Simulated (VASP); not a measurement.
Write the native input for VASP 6.6.1 that does the following.

| Quantity | Value |
| --- | --- |
| Task | single point |
| Functional | HSE06 |
| Potentials or basis | VASP PAW PBE potentials, release 64 (Ra_sv, S) |
| Cutoff | 400 eV |
| k mesh | 4 × 4 × 2 |
| Occupations | gaussian, width 0.05 eV |
| Spin | no spin polarisation |
| Dipole correction | no |
| Grid for exact exchange (PRECFOCK) | Normal |
| Further INCAR settings | ALGO = Normal; EDIFF = 1e-06; NBANDS = 24 |
| Share of exact exchange | 0.25 |
| Screening parameter | 0.2079 1/Å |

RaS:

```
Ra S
1.0
     4.57018    0.00000    0.00000
    -2.28509    3.95789    0.00000
     0.00000    0.00000    8.05082
Ra S
2 2
Direct
  0.00000 0.00000 0.00000
  0.00000 0.00000 0.50000
  0.33333 0.66667 0.25000
  0.66667 0.33333 0.75000
```

One way to write it, as run:

POSCAR

```
RaS
1.0
    4.5701774525      0.0000000000      0.0000000000
   -2.2850887263      3.9578897736      0.0000000000
    0.0000000000      0.0000000000      8.0508199047
Ra S
2 2
Direct
    0.0000000000      0.0000000000      0.0000000000
    0.0000000000      0.0000000000      0.5000000000
    0.3333333333      0.6666666667      0.2500000000
    0.6666666667      0.3333333333      0.7500000000
```

INCAR.step1

```
ALGO = Normal ; EDIFF = 1E-5
ENCUT = 400 ; GGA = PE
GGA_COMPAT = F ; ISIF = 2
ISMEAR = 0 ; LASPH = T
LCHARG = F ; LREAL = F
LWAVE = T ; NBANDS = 24
NELM = 120 ; PREC = Accurate
SIGMA = 0.05
```

INCAR.step2

```
ALGO = Normal ; EDIFF = 1E-6
ENCUT = 400 ; GGA = PE
GGA_COMPAT = F ; HFSCREEN = 0.2079
ISIF = 2 ; ISMEAR = 0
ISTART = 1 ; LASPH = T
LCHARG = F ; LHFCALC = T
LREAL = F ; LWAVE = F
NBANDS = 24 ; NELM = 120
PREC = Accurate ; PRECFOCK = Normal
SIGMA = 0.05
```

KPOINTS

```
k-points
0
Gamma
  4 4 2
```

Potentials or basis: VASP PAW PBE potentials, release 64 (Ra_sv, S).

Command:

```console
$ cat potpaw_PBE.64/Ra_sv/POTCAR potpaw_PBE.64/S/POTCAR > POTCAR
$ cp INCAR.step1 INCAR
$ mpirun -np 1 vasp_std > vasp.out
$ cp INCAR.step2 INCAR
$ mpirun -np 1 vasp_std > vasp.out
```

Results of the run:

```json
{"Pressure": "-0.6 GPa", "Band gap on the k mesh": "3.53 eV"}
```

Caveat: the PAW data sets were made with another functional, which shifts forces and pressure a little; spin-orbit coupling is left out, which moves the levels of the heavy elements.

Wall time 16 min on 1 thread of AMD EPYC 7R43 64-Core Processor (Zen 3) (shared host), peak memory 0.31 GiB.
